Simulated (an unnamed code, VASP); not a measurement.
**One calculation of TiZn3, two programs**

The input INCAR:

```
PREC = Accurate
ENCUT = 520
EDIFF = 1E-8
ISMEAR = -1
SIGMA = 0.05
LREAL = F
LASPH = T
NELM = 80
ALGO = Normal
ISIF = 2
LWAVE = F
LCHARG = F
LEFG = T
NBANDS = 32
```

KPOINTS

```
Automatic mesh
0
Gamma
  9 9 9
```

File POSCAR:

```
TiZn3
1.0
    3.9582418185      0.0000000000      0.0000000000
    0.0000000000      3.9582418185      0.0000000000
    0.0000000000      0.0000000000      3.9582418185
Ti Zn
1 3
Direct
    0.0000000000      0.0000000000      0.0000000000
    0.0000000000      0.5000000000      0.5000000000
    0.5000000000      0.0000000000      0.5000000000
    0.5000000000      0.5000000000      0.0000000000
```

Input for the unnamed code:

```yaml
crystal:
  lattice:
    - [3.9582418185, 0.0, 0.0]
    - [0.0, 3.9582418185, 0.0]
    - [0.0, 0.0, 3.9582418185]
  atoms:
    - { symbol: Ti, position: [0.0, 0.0, 0.0] }
    - { symbol: Zn, position: [0.0, 0.5, 0.5] }
    - { symbol: Zn, position: [0.5, 0.0, 0.5] }
    - { symbol: Zn, position: [0.5, 0.5, 0.0] }
kpoints:
  mp_grid: { grid: [9, 9, 9] }
scf:
  occupations: { method: fermi_dirac, width: 0.05 }
hamiltonian:
  xc: lda
  pseudopotentials: { kind: all_electron, datasets: crystal }
output:
  forces: true
  stress: true
  eigenvalues: true
  efg: { contact_densities: true }
```

Change from the starting cell: volume scaled by 1.02, crystal datasets.

Alike in both runs: task electric field gradients; functional LDA; k mesh 9 × 9 × 9; occupations fermi-dirac, width 0.05 eV; no spin polarisation.

```csv
,VASP,unnamed code
version,VASP 6.6.1,unnamed code
potentials or method,"VASP PAW LDA potentials, release 64 (Ti_sv, Zn), cutoff 520 eV","all-electron PAW with datasets made for the crystal, scalar-relativistic"
```

|  | VASP | unnamed code | unnamed code less VASP |
| --- | --- | --- | --- |
| pressure (GPa) | -10.9 | -11.4 | -0.47 |
| size of Vzz on the site where it differs most (V/Å²) | 39.3 | 39.6 | +0.30 |

LDA's correlation is that of Perdew and Zunger in VASP and of Perdew and Wang (1992) in the unnamed code. The unnamed code ran all-electron here, and VASP with PAW potentials.

Cost of the runs:

|  | unnamed code | VASP |
| --- | --- | --- |
| wall time | 9.2 s | not given |
| run on | 1 thread | 1 core |
| processor | Intel Xeon 6975P-C (Granite Rapids) | Intel Xeon 6975P-C (Granite Rapids) |
| launch command | `dft run input.yaml --threads 1 --pin off --max-ram 4096MiB --backend cpu --events-out ev --progress --plain --runs-dir out` | `mpirun -np 1 vasp_std > vasp.out` |

Each time is that of a single run on a host shared with other jobs, which can slow it. A time includes anything else that the run computed. The unnamed code was a development build.
